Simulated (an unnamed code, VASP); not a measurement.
# Al: VASP beside the unnamed code

File POSCAR:

```
Al
1.0
    0.0000000000      2.0200000000      2.0200000000
    2.0200000000      0.0000000000      2.0200000000
    2.0200000000      2.0200000000      0.0000000000
Al
1
Direct
    0.0000000000      0.0000000000      0.0000000000
```

INCAR.step1

```
SYSTEM = Al
PREC = Accurate ; ENCUT = 600
ISMEAR = 1 ; SIGMA = 0.1
LREAL = .False. ; LASPH = .True.
NELM = 100 ; GGA = PE
ALGO = Normal ; EDIFF = 1E-4
LWAVE = .True. ; LCHARG = .False.
```

INCAR.step2

```
SYSTEM = Al
PREC = Accurate ; ENCUT = 600
EDIFF = 1E-6 ; ISMEAR = 1
SIGMA = 0.1 ; LREAL = .False.
LASPH = .True. ; NELM = 100
ALGO = Normal ; ISIF = 3
LWAVE = .False. ; LCHARG = .False.
METAGGA = R2SCAN ; LMIXTAU = .True.
IBRION = 2 ; NSW = 80
EDIFFG = -0.005 ; ISTART = 1
```

File KPOINTS:

```
regular mesh
0
Gamma
  20 20 20
  0 0 0
```

Input for the unnamed code:

```yaml
crystal:
  lattice:
    - [0.0, 2.02, 2.02]
    - [2.02, 0.0, 2.02]
    - [2.02, 2.02, 0.0]
  atoms:
    - { symbol: Al, position: [0.0, 0.0, 0.0] }
scf:
  occupations: { method: methfessel_paxton, width: 0.1 }
output:
  forces: true
  stress: true
  eigenvalues: true
hamiltonian:
  xc: r2scan
kpoints:
  mp_grid: { grid: [20, 20, 20] }
relax:
  f_tol: 0.005
  adjacent_minimum: "off"
  cell: { stress_tol: 0.02 }
```

Alike in both runs: task relaxation of cell and atoms; functional r2SCAN; k mesh 20 × 20 × 20; occupations methfessel-paxton of order 1, width 0.1 eV; no spin polarisation.

|  | VASP | unnamed code |
| --- | --- | --- |
| version | VASP 6.6.1 | unnamed code |
| potentials or method | VASP PAW PBE potentials, release 64 (Al) | scalar-relativistic, plane waves, PAW |
| plane-wave cutoff (eV) | 600 | 500 |
| valence electrons in the cell | 3 | 3 |

```tsv
	VASP	unnamed code	unnamed code less VASP
gap on the k mesh at the Fermi level, each at its own relaxed structure (eV)	none	none	-
relaxed volume (Å³/atom)	15.83	15.90	+0.062
relaxed length of the cell vector where the two differ most in proportion (Å)	2.819	2.822	+0.0037
```

VASP's potentials were made for PBE, not for r2SCAN. A gap of «none» marks a metal or a gap that the smearing closes.

How long it took:

|  | VASP | unnamed code |
| --- | --- | --- |
| wall time | not given | 5.9 s |
| run on | 1 core | 4 threads |
| processor | AMD EPYC 9R45 (Zen 5) | Intel Xeon Platinum 8259CL (Skylake/Cascade Lake) |
| launch command | `mpirun -np 1 vasp_std > vasp.out` | `dft run input.yaml --threads 4 --pin off --max-ram 14336MiB --backend cpu --events-out ev --progress --plain --runs-dir out` |

Each time is that of a single run on a host shared with other jobs, which can slow it. The unnamed code's time covers its whole relaxation, of 5 steps. The unnamed code was a development build. These times show the scale of the cost.
